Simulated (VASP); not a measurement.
# TeF (Fm-3m) in VASP: notebook

TeF is run at these levels: PBE; tasks: single point, relaxation of cell and atoms.

Everything below comes from runs of VASP 6.6.1. Logs are shortened: lines on timing, memory, paths and dates and some standing lists are left out, and cuts for length are marked.

## 1. The cell of the first run

The structure is cubic, space group Fm-3m (No. 225). The conventional cell has a = 5.507 Å, b = 5.507 Å, c = 5.507 Å, α = 90.00°, β = 90.00°, γ = 90.00°. Te (site symmetry m-3m) has 6 F at 2.75 Å within 3.6 Å. Within 3.6 Å of F (site symmetry m-3m) lie 6 Te at 2.75 Å.

The cell was generated, and may not be a known phase.

## 2. Single point, PBE

The input, INCAR:

```
ALGO     = Normal         # electronic algorithm
EDIFF    = 1E-6           # SCF threshold, eV
ENCUT    = 520            # plane-wave cutoff, eV
GGA      = PE             # functional
ISIF     = 2              # what is computed and relaxed
ISMEAR   = 0              # smearing method
LASPH    = T              # aspherical terms in the spheres
LCHARG   = F              # write CHGCAR
LREAL    = F              # projectors in reciprocal space
LWAVE    = F              # write WAVECAR
NBANDS   = 14             # bands
NELM     = 100            # most SCF steps
PREC     = Accurate       # precision mode
SIGMA    = 0.1            # smearing width, eV
```

The input, KPOINTS:

```
k-points
0
Gamma
  6 6 6
```

The input, POSCAR:

```
TeF
1.0
    0.0000000000      2.7536025823      2.7536025823
    2.7536025823      0.0000000000      2.7536025823
    2.7536025823      2.7536025823      0.0000000000
Te F
1 1
Direct
    0.0000000000      0.0000000000      0.0000000000
    0.5000000000      0.5000000000      0.5000000000
```

Potentials or basis: VASP PAW PBE potentials, release 64 (Te, F).

On the command line:

```bash
$ cat potpaw_PBE.64/Te/POTCAR potpaw_PBE.64/F/POTCAR > POTCAR
$ mpirun -np 1 vasp_std > vasp.out
```

OUTCAR:

```text
EDIFF = 1E-6
   ENCUT = 520
   GGA = PE
   ISIF = 2
   ISMEAR = 0
   LASPH = T
   LREAL = F
   NELM = 100
   PREC = Accurate

 ion  position               nearest neighbor table
   1  0.000  0.000  0.000-   2 2.75   2 2.75   2 2.75   2 2.75   2 2.75   2 2.75
   2  0.500  0.500  0.500-   1 2.75   1 2.75   1 2.75   1 2.75   1 2.75   1 2.75

  LATTYP: Found a face centered cubic cell.
 ALAT       =     5.5072051646

  Lattice vectors:

 A1 = (   0.0000000000,   2.7536025823,   2.7536025823)
 A2 = (   2.7536025823,   0.0000000000,   2.7536025823)
 A3 = (   2.7536025823,   2.7536025823,   0.0000000000)

Analysis of symmetry for initial positions (statically):
=====================================================================
 Subroutine PRICEL returns:
 Original cell was already a primitive cell.

 Routine SETGRP: Setting up the symmetry group for a
 face centered cubic supercell.

 Subroutine GETGRP returns: Found 48 space group operations
 (whereof 48 operations were pure point group operations)
 out of a pool of 48 trial point group operations.

The static configuration has the point symmetry O_h .

Analysis of symmetry for dynamics (positions and initial velocities):
=====================================================================
 Subroutine PRICEL returns:
 Original cell was already a primitive cell.

 Routine SETGRP: Setting up the symmetry group for a
 face centered cubic supercell.

 Subroutine GETGRP returns: Found 48 space group operations
 (whereof 48 operations were pure point group operations)
 out of a pool of 48 trial point group operations.

The dynamic configuration has the point symmetry O_h .

 Subroutine INISYM returns: Found 48 space group operations
 (whereof 48 operations are pure point group operations),
 and found     1 'primitive' translations

----------------------------------------------------------------------------------------

                                     Primitive cell

  volume of cell :      41.7574

  direct lattice vectors                    reciprocal lattice vectors
     0.000000000  2.753602582  2.753602582    -0.181580306  0.181580306  0.181580306
     2.753602582  0.000000000  2.753602582     0.181580306 -0.181580306  0.181580306
     2.753602582  2.753602582  0.000000000     0.181580306  0.181580306 -0.181580306

  length of vectors
     3.894182117  3.894182117  3.894182117     0.314506316  0.314506316  0.314506316

  position of ions in fractional coordinates (direct lattice)
     0.000000000  0.000000000  0.000000000
     0.500000000  0.500000000  0.500000000

  ion indices of the primitive-cell ions
   primitive index   ion index
                 1           1
                 2           2

----------------------------------------------------------------------------------------

 KPOINTS: k-points

Automatic generation of k-mesh.
 Grid dimensions read from file:
 generate k-points for:    6    6    6

 Generating k-lattice:

  Cartesian coordinates                     Fractional coordinates (reciprocal lattice)
    -0.030263384  0.030263384  0.030263384     0.166666667  0.000000000  0.000000000
     0.030263384 -0.030263384  0.030263384     0.000000000  0.166666667  0.000000000
     0.030263384  0.030263384 -0.030263384     0.000000000  0.000000000  0.166666667

  Length of vectors
     0.052417719  0.052417719  0.052417719

  Shift w.r.t. Gamma in fractional coordinates (k-lattice)
     0.000000000  0.000000000  0.000000000

 Subroutine IBZKPT returns following result:
 ===========================================

 Found     16 irreducible k-points:

 Following reciprocal coordinates:
            Coordinates               Weight
  0.000000  0.000000  0.000000      1.000000
  0.166667  0.000000  0.000000      8.000000
  0.333333  0.000000  0.000000      8.000000
  0.500000  0.000000  0.000000      4.000000
  0.166667  0.166667  0.000000      6.000000
  0.333333  0.166667  0.000000     24.000000
[... 8 lines left out ...]
 -0.333333  0.333333  0.166667     24.000000
 -0.333333  0.500000  0.166667     12.000000
   k-points           NKPTS =     16   k-points in BZ     NKDIM =     16   number of bands    NBANDS=     14
   number of dos      NEDOS =    301   number of ions     NIONS =      2
   total plane-waves  NPLWV =  27000
   dimension x,y,z NGX =    30 NGY =   30 NGZ =   30
   dimension x,y,z NGXF=    60 NGYF=   60 NGZF=   60
   ions per type =               1   1
   NGX,Y,Z   is equivalent  to a cutoff of  12.81, 12.81, 12.81 a.u.
   NGXF,Y,Z  is equivalent  to a cutoff of  25.61, 25.61, 25.61 a.u.
 SYSTEM =  unknown system
   PREC   = accura    normal or accurate (medium, high low for compatibility)
   ISTART =      0    job   : 0-new  1-cont  2-samecut
   ICHARG =      2    charge: 1-file 2-atom 10-const
   ISPIN  =      1    spin polarized calculation?
   LNONCOLLINEAR =      F non collinear calculations
   LSORBIT =      F    spin-orbit coupling
[... 69 lines left out ...]
      9      13.2041      0.00000
     10      13.2041      0.00000
     11      13.2041      0.00000
     12      13.4254      0.00000
     13      15.2652      0.00000
     14      16.3587      0.00000

 k-point     2 :       0.1667    0.0000    0.0000
  band No.  band energies     occupation
      1     -17.7325      2.00000
      2      -6.3980      2.00000
      3       0.6476      2.00000
      4       0.6476      2.00000
      5       0.7181      2.00000
      6       5.1873      0.70827
      7       6.1327      0.00000
      8       6.1327      0.00000
      9      12.2756      0.00000
     10      13.7570      0.00000
     11      13.7570      0.00000
     12      14.8972      0.00000
     13      16.7059      0.00000
     14      16.7059      0.00000

 k-point     3 :       0.3333    0.0000    0.0000
  band No.  band energies     occupation
      1     -17.6784      2.00000
      2      -6.2708      2.00000
      3       0.7113      2.00000
      4       0.7113      2.00000
      5       1.0246      2.00000
      6       3.1438      2.00000
      7       5.4317      0.00013
      8       5.4317      0.00013
      9      11.7273      0.00000
     10      14.7414      0.00000
     11      14.7414      0.00000
     12      16.9159      0.00000
     13      17.8717      0.00000
     14      17.8717      0.00000

 k-point     4 :       0.5000    0.0000    0.0000
  band No.  band energies     occupation
      1     -17.6515      2.00000
      2      -6.1970      2.00000
      3       0.7504      2.00000
      4       0.7504      2.00000
      5       1.5710      2.00000
      6       1.8977      2.00000
      7       5.1131      1.50016
      8       5.1131      1.50015
      9      11.6636      0.00000
     10      15.1483      0.00000
     11      15.1483      0.00000
     12      17.2068      0.00000
     13      19.8943      0.00000
     14      19.8943      0.00000

 k-point     5 :       0.1667    0.1667    0.0000
  band No.  band energies     occupation
      1     -17.7240      2.00000
      2      -6.3482      2.00000
      3       0.4625      2.00000
      4       0.4625      2.00000
      5       0.9933      2.00000
      6       4.7341      2.00000
      7       6.2039      0.00000
      8       6.2039      0.00000
      9      11.5287      0.00000
     10      14.6116      0.00000
     11      14.6116      0.00000
[... 140 lines left out ...]
 k-point    14 :       0.5000    0.3333    0.1667
  band No.  band energies     occupation
      1     -17.6457      2.00000
      2      -5.8993      2.00000
      3      -0.1725      2.00000
      4       0.0755      2.00000
      5       0.9117      2.00000
      6       3.5959      2.00000
      7       5.2725      0.11413
      8       5.3380      0.01221
      9      11.8952      0.00000
     10      14.5486      0.00000
     11      15.5559      0.00000
     12      17.1319      0.00000
     13      18.0343      0.00000
     14      20.1109      0.00000

 k-point    15 :      -0.3333    0.3333    0.1667
  band No.  band energies     occupation
      1     -17.6286      2.00000
      2      -5.7330      2.00000
      3      -0.4707      2.00000
      4      -0.2485      2.00000
      5       1.0991      2.00000
      6       3.5976      2.00000
      7       4.9954      1.98067
      8       5.1807      0.77821
      9      13.1304      0.00000
     10      13.3929      0.00000
     11      16.2134      0.00000
     12      17.4188      0.00000
     13      18.0721      0.00000
     14      20.6306      0.00000

 k-point    16 :      -0.3333    0.5000    0.1667
  band No.  band energies     occupation
      1     -17.6216      2.00000
      2      -5.4924      2.00000
      3      -1.0135      2.00000
      4      -0.3838      2.00000
      5       0.7400      2.00000
      6       4.6458      2.00000
      7       4.8275      2.00000
      8       5.2351      0.29341
      9      11.5100      0.00000
     10      14.7242      0.00000
     11      15.4919      0.00000
     12      17.9384      0.00000
     13      20.5498      0.00000
     14      21.1220      0.00000

------------------------ aborting loop because EDIFF is reached ----------------------------------------

  FORCE on cell =-STRESS in cart. coord.  units (eV):
  Direction    XX          YY          ZZ          XY          YZ          ZX
  --------------------------------------------------------------------------------------
  -------------------------------------------------------------------------------------
  Total       -0.1566911     -0.1566911     -0.1566911     -0.0000000      0.0000000      0.0000000
  in kB       -6.0120284     -6.0120284     -6.0120284     -0.0000000      0.0000000      0.0000000
  external PRESSURE =      -6.0120284 kB  Pullay stress =       0.0000000 kB

 VOLUME and BASIS-vectors are now :
 -----------------------------------------------------------------------------
  energy-cutoff  :      520.00
  volume of cell :       41.76
      direct lattice vectors                 reciprocal lattice vectors
     0.000000000  2.753602582  2.753602582    -0.181580306  0.181580306  0.181580306
     2.753602582  0.000000000  2.753602582     0.181580306 -0.181580306  0.181580306
     2.753602582  2.753602582  0.000000000     0.181580306  0.181580306 -0.181580306

 POSITION                                       TOTAL-FORCE (eV/Angst)
 -----------------------------------------------------------------------------------
      0.00000      0.00000      0.00000         0.000000      0.000000      0.000000
      2.75360      2.75360      2.75360        -0.000000     -0.000000     -0.000000
 -----------------------------------------------------------------------------------
    total drift:                                0.000000      0.000000      0.000000

  FREE ENERGIE OF THE ION-ELECTRON SYSTEM (eV)
  ---------------------------------------------------
  free  energy   TOTEN  =        -5.1408882915 eV

  energy  without entropy=       -5.1083784736  energy(sigma->0) =       -5.12463338
```

Run time: 24 s. Hardware: 1 thread of Intel Xeon Platinum 8488C (Sapphire Rapids), shared host; peak memory 0.17 GiB.

Results:

```yaml
Free_energy: -5.1409 eV
Pressure: -0.6 GPa
Band_gap_on_the_k_mesh: zero (an odd number of electrons rules out a gap without spin polarisation)
```

Levels at points of the mesh, in eV from the Fermi level:
```csv
k point,band 2,band 3,band 4,band 5,band 6,band 7,band 8,band 9,band 10,band 11
"(0.00, 0.00, 0.00)",-11.61,-4.54,-4.54,-4.54,1.37,1.37,1.37,8.04,8.04,8.04
"(0.50, 0.00, 0.00)",-11.36,-4.41,-4.41,-3.59,-3.26,-0.05,-0.05,6.50,9.99,9.99
"(0.50, 0.50, 0.00)",-10.50,-6.46,-5.21,-5.21,-0.41,0.62,0.62,4.43,8.34,14.00
```

Caveat: spin-orbit coupling is left out, which moves the levels of the heavy elements; an odd number of electrons without spin polarisation forces a metal; a magnetic or distorted state may lie lower.

## 3. Single point, PBE

This run uses another cell than the first one, of 27.18 Å³/atom.

The input, INCAR:

```
PREC = Accurate ; ENCUT = 520
EDIFF = 1E-7 ; ISMEAR = 0
SIGMA = 0.1 ; LREAL = F
LASPH = T ; NELM = 60
ALGO = Normal ; ISIF = 2
LWAVE = F ; LCHARG = T
GGA = PE ; LELF = T
LVHAR = T ; NBANDS = 14
```

The input, KPOINTS:

```
regular mesh
0
Gamma
  6 6 6
```

The input, POSCAR:

```
TeF
1.0
    0.0000000000      3.0067963700      3.0067963700
    3.0067963700      0.0000000000      3.0067963700
    3.0067963700      3.0067963700      0.0000000000
Te F
1 1
Direct
    0.0000000000      0.0000000000      0.0000000000
    0.5000000000      0.5000000000      0.5000000000
```

Potentials or basis: VASP PAW PBE potentials, release 64 (Te, F).

On the command line:

```bash
$ cat potpaw_PBE.64/Te/POTCAR potpaw_PBE.64/F/POTCAR > POTCAR
$ mpirun -np 1 vasp_std > vasp.out
```

It took 29 s on 1 thread of Intel Xeon Platinum 8488C (Sapphire Rapids), shared host; peak memory 0.17 GiB.

The run converged. Its results:

| Item | Value |
| --- | --- |
| Free energy | -4.7433 eV |
| Pressure | -7.5 GPa |
| Band gap on the k mesh | zero (an odd number of electrons rules out a gap without spin polarisation) |

Levels at points of the mesh, in eV from the Fermi level:
```tsv
k point	band 2	band 3	band 4	band 5	band 6	band 7	band 8	band 9	band 10	band 11
(0.00, 0.00, 0.00)	-10.82	-3.15	-3.15	-3.15	0.82	0.82	0.82	6.79	8.34	8.34
(0.50, 0.00, 0.00)	-10.54	-3.03	-3.03	-2.75	-2.20	-0.04	-0.04	6.59	9.63	9.63
(0.50, 0.50, 0.00)	-10.20	-4.45	-3.60	-3.60	-0.24	0.39	0.39	5.45	7.85	12.49
```

Caveat: the cell stands under tension; spin-orbit coupling is left out, which moves the levels of the heavy elements; an odd number of electrons without spin polarisation forces a metal; a magnetic or distorted state may lie lower.

## 4. Relaxation of cell and atoms, PBE

This run uses another cell than the first one, of 27.18 Å³/atom.

The input, INCAR:

```
SYSTEM = TeF
PREC     = Accurate       ! precision mode
ENCUT    = 600            ! plane-wave cutoff, eV
EDIFF    = 1E-6           ! SCF threshold, eV
ISMEAR   = 0              ! smearing method
SIGMA    = 0.1            ! smearing width, eV
LREAL    = .False.        ! projectors in reciprocal space
LASPH    = .True.         ! aspherical terms in the spheres
NELM     = 80             ! most SCF steps
ALGO     = Normal         ! electronic algorithm
ISIF     = 3              ! what is computed and relaxed
LWAVE    = .False.        ! write WAVECAR
LCHARG   = .False.        ! write CHGCAR
GGA      = PE             ! functional
IBRION   = 2              ! ionic algorithm
NSW      = 90             ! ionic steps
EDIFFG   = -0.04          ! ionic threshold
```

The input, KPOINTS:

```
Automatic mesh
0
Gamma
  6 6 6
  0 0 0
```

POSCAR is that of step 3.

On the command line:

```bash
$ cat potpaw_PBE.64/Te/POTCAR potpaw_PBE.64/F/POTCAR > POTCAR
$ mpirun -np 1 vasp_std > vasp.out
```

Run time: 62 s. Hardware: 1 thread of Intel Xeon Platinum 8488C (Sapphire Rapids), shared host; peak memory 0.21 GiB.

Results (log left out):

```
Free energy                           : -5.1587 eV
Relaxed volume                        : 20.60 Å³/atom
Relaxed cell                          : a = 3.877 Å, b = 3.877 Å, c = 3.877 Å, α = 60.00°, β = 60.00°, γ = 60.00°
Space group after relaxing (to 0.1 Å) : Fm-3m (No. 225)
Energy gained by relaxing             : 207.3 meV/atom
Ionic steps                           : 4
Pressure after relaxing               : 0.0 GPa
Band gap on the k mesh                : zero (an odd number of electrons rules out a gap without spin polarisation)
```

Step by step:
```csv
step,energy change (eV),largest force (eV/Å),pressure (GPa),volume (Å³)
1,0.0000,0.0000,-7.54,54.37
2,-0.3668,0.0000,-3.83,44.91
3,-0.4139,0.0000,-0.50,41.64
4,-0.4145,0.0000,0.05,41.20
```

Final structure:
```cif
data_structure
_symmetry_space_group_name_H-M 'P 1'
_symmetry_Int_Tables_number 1
_cell_length_a 3.8768
_cell_length_b 3.8768
_cell_length_c 3.8768
_cell_angle_alpha 60.000
_cell_angle_beta 60.000
_cell_angle_gamma 60.000
_cell_volume 41.20
loop_
_atom_site_label
_atom_site_type_symbol
_atom_site_fract_x
_atom_site_fract_y
_atom_site_fract_z
_atom_site_occupancy
Te1 Te 0.00000 0.00000 0.00000 1
F1 F 0.50000 0.50000 0.50000 1
```

Levels at points of the mesh, in eV from the Fermi level:
| k point | band 4 | band 5 | band 6 | band 7 | band 8 | band 9 |
| --- | --- | --- | --- | --- | --- | --- |
| (0.00, 0.00, 0.00) | -4.62 | -4.62 | 1.41 | 1.41 | 1.41 | 8.03 |
| (0.50, 0.00, 0.00) | -4.49 | -3.63 | -3.32 | -0.05 | -0.05 | 6.50 |
| (0.50, 0.50, 0.00) | -5.30 | -5.30 | -0.43 | 0.63 | 0.63 | 4.37 |

Caveat: the volume moved by over 15 % at a fixed basis, so the end points are rough; spin-orbit coupling is left out, which moves the levels of the heavy elements; an odd number of electrons without spin polarisation forces a metal; a magnetic or distorted state may lie lower.

## 5. Summary

```csv
task,cell,cutoff (eV),gap on the mesh (eV),pressure (GPa)
single point,"a = 3.894 Å, angles 60.0°, 2 atoms",520,none,-0.6
single point,"a = 4.252 Å, angles 60.0°, 2 atoms",520,none,-7.5
relaxation of cell and atoms,"relaxed from a = 4.252 Å, angles 60.0°, 2 atoms",600,none,0.0
```

Alike in all rows: level PBE; potentials or basis VASP PAW PBE potentials, release 64 (Te, F); no spin polarisation; k mesh 6 × 6 × 6; smearing gaussian 0.1 eV.

Caveats: spin-orbit coupling is left out, which moves the levels of the heavy elements; an odd number of electrons without spin polarisation forces a metal; a magnetic or distorted state may lie lower; the cell stands under tension (at least some runs); the volume moved by over 15 % at a fixed basis, so the end points are rough (at least some runs).

Total energies depend on the potentials used, so only differences within one code and one set of settings carry meaning.
